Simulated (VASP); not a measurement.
# BiTe4 (Im-3m) in VASP: notebook

The runs below take BiTe4 through single point, with PBE.

Everything below comes from runs of VASP 6.6.1. Logs are shortened: lines on timing, memory, paths and dates and some standing lists are left out, and cuts for length are marked.

**1. The cell of the first run**

The structure is cubic, space group Im-3m (No. 229). The conventional cell has a = 6.874 Å, b = 6.874 Å, c = 6.874 Å, α = 90.00°, β = 90.00°, γ = 90.00°. Within 3.9 Å of Bi (site symmetry m-3m) lie 8 Te at 2.98 Å. Te (site symmetry -3m) has 2 Bi at 2.98 Å and 6 Te at 3.44 Å within 3.9 Å.

The cell was generated, and may not be a known phase.

**2. Single point, PBE**

INCAR reads:

```
ALGO = Normal
EDIFF = 1E-6
ENCUT = 520
GGA = PE
ISIF = 2
ISMEAR = 0
LASPH = T
LCHARG = T
LELF = T
LREAL = F
LVHAR = T
LWAVE = F
NBANDS = 28
NELM = 60
PREC = Accurate
SIGMA = 0.1
```

KPOINTS reads:

```
k-points
0
Gamma
  4 4 4
```

POSCAR reads:

```
BiTe4
1.0
   -3.4370013000      3.4370013000      3.4370013000
    3.4370013000     -3.4370013000      3.4370013000
    3.4370013000      3.4370013000     -3.4370013000
Bi Te
1 4
Direct
    0.0000000000      0.0000000000      0.0000000000
    0.5000000000      0.5000000000      0.5000000000
    0.5000000000      0.0000000000      0.0000000000
    0.0000000000      0.0000000000      0.5000000000
    0.0000000000      0.5000000000      0.0000000000
```

Potentials or basis: VASP PAW PBE potentials, release 64 (Bi_d, Te).

The run is started by

```console
$ cat potpaw_PBE.64/Bi_d/POTCAR potpaw_PBE.64/Te/POTCAR > POTCAR
$ mpirun -np 1 vasp_std > vasp.out
```

OUTCAR:

```text
EDIFF = 1E-6
   ENCUT = 520
   GGA = PE
   ISIF = 2
   ISMEAR = 0
   LASPH = T
   LREAL = F
   NELM = 60
   PREC = Accurate

 ion  position               nearest neighbor table
   1  0.000  0.000  0.000-   2 2.98   3 2.98   4 2.98   5 2.98   4 2.98   5 2.98   3 2.98   2 2.98

   2  0.500  0.500  0.500-   1 2.98   1 2.98   4 3.44   5 3.44   3 3.44   5 3.44   4 3.44   3 3.44

   3  0.500  0.000  0.000-   1 2.98   1 2.98   4 3.44   5 3.44   2 3.44   2 3.44   4 3.44   5 3.44

   4  0.000  0.000  0.500-   1 2.98   1 2.98   3 3.44   5 3.44   2 3.44   5 3.44   3 3.44   2 3.44

   5  0.000  0.500  0.000-   1 2.98   1 2.98   3 3.44   4 3.44   2 3.44   4 3.44   2 3.44   3 3.44

  LATTYP: Found a body centered cubic cell.
 ALAT       =     6.8740026000

  Lattice vectors:

 A1 = (  -3.4370013000,   3.4370013000,   3.4370013000)
 A2 = (   3.4370013000,  -3.4370013000,   3.4370013000)
 A3 = (   3.4370013000,   3.4370013000,  -3.4370013000)

Analysis of symmetry for initial positions (statically):
=====================================================================
 Subroutine PRICEL returns:
 Original cell was already a primitive cell.

 Routine SETGRP: Setting up the symmetry group for a
 body centered cubic supercell.

 Subroutine GETGRP returns: Found 48 space group operations
 (whereof 48 operations were pure point group operations)
 out of a pool of 48 trial point group operations.

The static configuration has the point symmetry O_h .

Analysis of symmetry for dynamics (positions and initial velocities):
=====================================================================
 Subroutine PRICEL returns:
 Original cell was already a primitive cell.

 Routine SETGRP: Setting up the symmetry group for a
 body centered cubic supercell.

 Subroutine GETGRP returns: Found 48 space group operations
 (whereof 48 operations were pure point group operations)
 out of a pool of 48 trial point group operations.

The dynamic configuration has the point symmetry O_h .

 Subroutine INISYM returns: Found 48 space group operations
 (whereof 48 operations are pure point group operations),
 and found     1 'primitive' translations

----------------------------------------------------------------------------------------

                                     Primitive cell
[... 79 lines left out ...]
   NELM   =     60;   NELMIN=  2; NELMDL= -5     # of ELM steps
   EDIFF  = 0.1E-05   stopping-criterion for ELM
   LREAL  =      F    real-space projection
   EDIFFG = 0.1E-04   stopping-criterion for IOM
   NSW    =      0    number of steps for IOM
   IBRION =     -1    ionic relax: 0-MD 1-quasi-New 2-CG
   NFREE  =      0    steps in history (QN), initial steepest desc. (CG)
   ISIF   =      2    stress and relaxation
   ISYM   =      2    0-nonsym 1-usesym 2-fastsym
   POTIM  = 0.5000    time-step for ionic-motion
   TEBEG  =    0.0;   TEEND  =   0.0 temperature during run
   PSTRESS=    0.0 pullay stress
   NELECT =      39.0000    total number of electrons
   NUPDOWN=      -1.0000    fix difference up-down
   EMIN   =  10.00;   EMAX   =-10.00  energy-range for DOS
   EFERMI =   0.00;   METHOD = LEGACY
   ISMEAR =     0;   SIGMA  =   0.10  broadening in eV -4-tet -1-fermi 0-gaus
   EFERMI_NEDOS =   21; number of points for ismear=-14 and -15
   IALGO  =     38    algorithm
   IMIX   =      4    mixing-type and parameters
     AMIX     =   0.40;   BMIX     =  1.00
     AMIX_MAG =   1.60;   BMIX_MAG =  1.00
  volume/ion in A,a.u.               =      32.48       219.19
  Fermi-wavevector in a.u.,A,eV,Ry     =   1.017568  1.922924 14.088073  1.035444
  Thomas-Fermi vector in A             =   2.150976
   LORBIT       =      0    0 simple, 1 ext, 2 COOP (PROOUT), +10 PAW based schemes
   GGA     = PE    functional components
   LHFCALC =     F    Hartree Fock is set to
   AEXX    =    0.0000 exact exchange contribution
   IVDW    =     0    specifies the selected vdW correction
   LEPSILON=     F    determine dielectric tensor
   LRPA    =     F    only Hartree local field effects (RPA)
 non-spin polarized calculation
 Gauss-broadening in eV      SIGMA  =   0.10
  energy-cutoff  :      520.00
  volume of cell :      162.40
 maximum number of plane-waves:      4412
 NGX is ok and might be reduce to    48

 number of electron      39.0000003 magnetization

 Free energy of the ion-electron system (eV)
  ---------------------------------------------------
  ext. energy  EPLUGINS =         0.00000000
  ---------------------------------------------------
  free energy    TOTEN  =       -14.01313047 eV

  energy without entropy =      -13.98109478  energy(sigma->0) =      -13.99711263

 E-fermi :   6.3364     XC(G=0):  -9.3227

 val. band max:        6.2959840911   @ k =   0.2500   0.2500   0.0000
 cond. band min:       6.3762932498   @ k =   0.0000   0.0000   0.0000
 fundamental gap:      0.0803091587
 Fermi energy:         6.3363800284

 k-point     1 :       0.0000    0.0000    0.0000
  band No.  band energies     occupation
      1     -16.7649      2.00000
      2     -16.7649      2.00000
      3     -16.7649      2.00000
      4     -16.7125      2.00000
      5     -16.7125      2.00000
      6      -7.7782      2.00000
[... 237 lines left out ...]
     27      12.8405      0.00000
     28      12.8805      0.00000

------------------------ aborting loop because EDIFF is reached ----------------------------------------

  FORCE on cell =-STRESS in cart. coord.  units (eV):
  Direction    XX          YY          ZZ          XY          YZ          ZX
  --------------------------------------------------------------------------------------
  -------------------------------------------------------------------------------------
  Total        8.3275203      8.3275203      8.3275203      0.0000000      0.0000000     -0.0000000
  in kB       82.1537138     82.1537138     82.1537138      0.0000000      0.0000000     -0.0000000
  external PRESSURE =      82.1537138 kB  Pullay stress =       0.0000000 kB

 VOLUME and BASIS-vectors are now :
 -----------------------------------------------------------------------------
  energy-cutoff  :      520.00
  volume of cell :      162.40
      direct lattice vectors                 reciprocal lattice vectors
    -3.437001300  3.437001300  3.437001300     0.000000000  0.145475651  0.145475651
     3.437001300 -3.437001300  3.437001300     0.145475651  0.000000000  0.145475651
     3.437001300  3.437001300 -3.437001300     0.145475651  0.145475651  0.000000000

 POSITION                                       TOTAL-FORCE (eV/Angst)
 -----------------------------------------------------------------------------------
      0.00000      0.00000      0.00000        -0.000000      0.000000      0.000000
      1.71850      1.71850      1.71850        -0.000000      0.000000     -0.000000
     -1.71850      1.71850      1.71850        -0.000000     -0.000000      0.000000
      1.71850      1.71850     -1.71850         0.000000     -0.000000      0.000000
      1.71850     -1.71850      1.71850        -0.000000      0.000000     -0.000000
 -----------------------------------------------------------------------------------
    total drift:                                0.000000      0.000000     -0.000000

  FREE ENERGIE OF THE ION-ELECTRON SYSTEM (eV)
  ---------------------------------------------------
  free  energy   TOTEN  =       -14.0131304732 eV

  energy  without entropy=      -13.9810947833  energy(sigma->0) =      -13.99711263
```

OSZICAR:

```text
N       E                     dE             d eps       ncg     rms          rms(c)
DAV:   1     0.293597199936E+03    0.29360E+03   -0.15822E+04   448   0.121E+03
DAV:   2     0.113949171355E+02   -0.28220E+03   -0.27355E+03   532   0.285E+02
DAV:   3    -0.132161964618E+02   -0.24611E+02   -0.24233E+02   580   0.933E+01
DAV:   4    -0.140015610217E+02   -0.78536E+00   -0.78324E+00   536   0.186E+01
DAV:   5    -0.140320132202E+02   -0.30452E-01   -0.30449E-01   676   0.356E+00    0.135E+01
DAV:   6    -0.140097834970E+02    0.22230E-01   -0.83874E-02   580   0.196E+00    0.861E+00
DAV:   7    -0.140133650937E+02   -0.35816E-02   -0.25021E-02   524   0.820E-01    0.343E-01
DAV:   8    -0.140129529795E+02    0.41211E-03   -0.31245E-03   540   0.402E-01    0.886E-02
DAV:   9    -0.140131255435E+02   -0.17256E-03   -0.43188E-04   516   0.115E-01    0.666E-02
DAV:  10    -0.140131310600E+02   -0.55166E-05   -0.32814E-05   608   0.279E-02    0.258E-02
DAV:  11    -0.140131302356E+02    0.82438E-06   -0.17384E-05   512   0.169E-02    0.392E-03
DAV:  12    -0.140131304732E+02   -0.23759E-06   -0.18694E-06   380   0.116E-02
   1 F= -.14013130E+02 E0= -.13997113E+02  d E =-.320357E-01
```

stdout:

```text
POSCAR found type information on POSCAR BiTe
 POSCAR found :  2 types and       5 ions
 scaLAPACK will be used
 LDA part: xc-table for (Slater+PW92), standard interpolation
 POSCAR, INCAR and KPOINTS ok, starting setup
 FFT: planning ... GRIDC
 FFT: planning ... GRID_SOFT
 FFT: planning ... GRID
 WAVECAR not read
 entering main loop
```

Run time: 1.7 min. Hardware: 1 thread of Intel Xeon 8259CL, shared host; peak memory 0.31 GiB.

What came out:

```
Free energy            : -14.0131 eV
Pressure               : 8.2 GPa
Band gap on the k mesh : zero (an odd number of electrons rules out a gap without spin polarisation)
```

Levels at points of the mesh, in eV from the Fermi level:
```tsv
k point	band 15	band 16	band 17	band 18	band 19	band 20	band 21	band 22	band 23	band 24
(0.00, 0.00, 0.00)	-3.60	-3.60	0.04	0.04	0.04	1.29	2.43	2.43	2.51	2.51
(0.50, 0.00, 0.00)	-2.21	-2.19	-1.77	-1.11	-0.94	-0.90	0.09	1.03	1.28	4.10
(0.50, 0.50, 0.50)	-2.94	-0.86	-0.16	-0.16	-0.16	1.03	1.03	1.03	1.62	1.62
```

Caveat: the cell stands under pressure; spin-orbit coupling is left out, which moves the levels of the heavy elements; an odd number of electrons without spin polarisation forces a metal; a magnetic or distorted state may lie lower.

**3. Single point, PBE**

This run uses another cell than the first one, of 37.86 Å³/atom.

INCAR reads:

```
SYSTEM = BiTe4
PREC     = Accurate       ! precision mode
ENCUT    = 520            ! plane-wave cutoff, eV
EDIFF    = 1E-7           ! SCF threshold, eV
ISMEAR   = 0              ! smearing method
SIGMA    = 0.1            ! smearing width, eV
LREAL    = .False.        ! projectors in reciprocal space
LASPH    = .True.         ! aspherical terms in the spheres
NELM     = 60             ! most SCF steps
ALGO     = Normal         ! electronic algorithm
ISIF     = 2              ! what is computed and relaxed
LWAVE    = .False.        ! write WAVECAR
LCHARG   = .False.        ! write CHGCAR
GGA      = PE             ! functional
NBANDS   = 28             ! bands
```

KPOINTS reads:

```
regular mesh
0
Gamma
  4 4 4
  0 0 0
```

Changes to POSCAR since step 2:

```diff
@@ -2,5 +2,5 @@
 1.0
-   -3.4370013000      3.4370013000      3.4370013000
-    3.4370013000     -3.4370013000      3.4370013000
-    3.4370013000      3.4370013000     -3.4370013000
+   -3.6170169471      3.6170169471      3.6170169471
+    3.6170169471     -3.6170169471      3.6170169471
+    3.6170169471      3.6170169471     -3.6170169471
 Bi Te
```

Potentials or basis: VASP PAW PBE potentials, release 64 (Bi_d, Te).

The run is started by

```console
$ cat potpaw_PBE.64/Bi_d/POTCAR potpaw_PBE.64/Te/POTCAR > POTCAR
$ mpirun -np 1 vasp_std > vasp.out
```

Wall time 1.8 min (1 thread of Intel Xeon 8259CL, shared host); peak memory 0.32 GiB.

It converged, with:

```
Free energy            : -14.6171 eV
Pressure               : 0.1 GPa
Band gap on the k mesh : zero (an odd number of electrons rules out a gap without spin polarisation)
```

Levels at points of the mesh, in eV from the Fermi level:
```
           k point  band 15  band 16  band 17  band 18  band 19  band 20  band 21  band 22  band 23  band 24
(0.00, 0.00, 0.00)    -2.87    -2.87     0.09     0.09     0.09     1.02     1.95     1.95     3.08     3.08
(0.50, 0.00, 0.00)    -1.82    -1.68    -1.45    -0.92    -0.83    -0.81     0.17     0.86     1.03     3.53
(0.50, 0.50, 0.50)    -2.41    -1.16    -0.10    -0.10    -0.10     0.80     0.80     0.80     1.30     1.30
```

Caveat: spin-orbit coupling is left out, which moves the levels of the heavy elements; an odd number of electrons without spin polarisation forces a metal; a magnetic or distorted state may lie lower.

**4. Single point, PBE**

This run uses another cell than the first one, of 37.67 Å³/atom.

INCAR reads:

```
PREC     = Accurate       # precision mode
ENCUT    = 520            # plane-wave cutoff, eV
EDIFF    = 1E-7           # SCF threshold, eV
ISMEAR   = 0              # smearing method
SIGMA    = 0.1            # smearing width, eV
LREAL    = F              # projectors in reciprocal space
LASPH    = T              # aspherical terms in the spheres
NELM     = 60             # most SCF steps
ALGO     = Normal         # electronic algorithm
ISIF     = 2              # what is computed and relaxed
LWAVE    = F              # write WAVECAR
LCHARG   = T              # write CHGCAR
GGA      = PE             # functional
LELF     = T              # ELF
LVHAR    = T            
NBANDS   = 28             # bands
```

KPOINTS reads:

```
Automatic mesh
0
Gamma
  8 8 8
```

Changes to POSCAR since step 3:

```diff
@@ -2,5 +2,5 @@
 1.0
-   -3.6170169471      3.6170169471      3.6170169471
-    3.6170169471     -3.6170169471      3.6170169471
-    3.6170169471      3.6170169471     -3.6170169471
+   -3.6110094231      3.6110094231      3.6110094231
+    3.6110094231     -3.6110094231      3.6110094231
+    3.6110094231      3.6110094231     -3.6110094231
 Bi Te
```

The run is started by

```console
$ cat potpaw_PBE.64/Bi_d/POTCAR potpaw_PBE.64/Te/POTCAR > POTCAR
$ mpirun -np 1 vasp_std > vasp.out
```

It took 5.6 min on 1 thread of Intel Xeon 8259CL, shared host; peak memory 0.4 GiB.

Results (log left out):

```yaml
Free_energy: -14.7442 eV
Pressure: 0.0 GPa
Band_gap_on_the_k_mesh: zero (an odd number of electrons rules out a gap without spin polarisation)
```

Levels at points of the mesh, in eV from the Fermi level:
```tsv
k point	band 17	band 18	band 19	band 20	band 21	band 22
(0.00, 0.00, 0.00)	-0.01	-0.01	-0.01	0.93	1.87	1.87
(0.50, 0.00, 0.00)	-1.56	-1.03	-0.93	-0.91	0.03	0.77
(0.50, 0.50, 0.50)	-0.24	-0.24	-0.24	0.71	0.71	0.71
```

Caveat: spin-orbit coupling is left out, which moves the levels of the heavy elements; an odd number of electrons without spin polarisation forces a metal; a magnetic or distorted state may lie lower.

**5. The runs side by side**

```csv
cell,k mesh,gap on the mesh (eV),pressure (GPa)
"a = 5.953 Å, angles 109.5°, 5 atoms",4 × 4 × 4,none,8.2
"a = 6.265 Å, angles 109.5°, 5 atoms",4 × 4 × 4,none,0.1
"a = 6.254 Å, angles 109.5°, 5 atoms",8 × 8 × 8,none,0.0
```

Alike in all rows: task single point; level PBE; potentials or basis VASP PAW PBE potentials, release 64 (Bi_d, Te); no spin polarisation; cutoff (eV) 520; smearing gaussian 0.1 eV.

Caveats: spin-orbit coupling is left out, which moves the levels of the heavy elements; an odd number of electrons without spin polarisation forces a metal; a magnetic or distorted state may lie lower; the cell stands under pressure (at least some runs).

Absolute energies hang on the potentials; compare differences alone.

The gap in the log of VASP goes by the Fermi energy; the results here count the filled bands.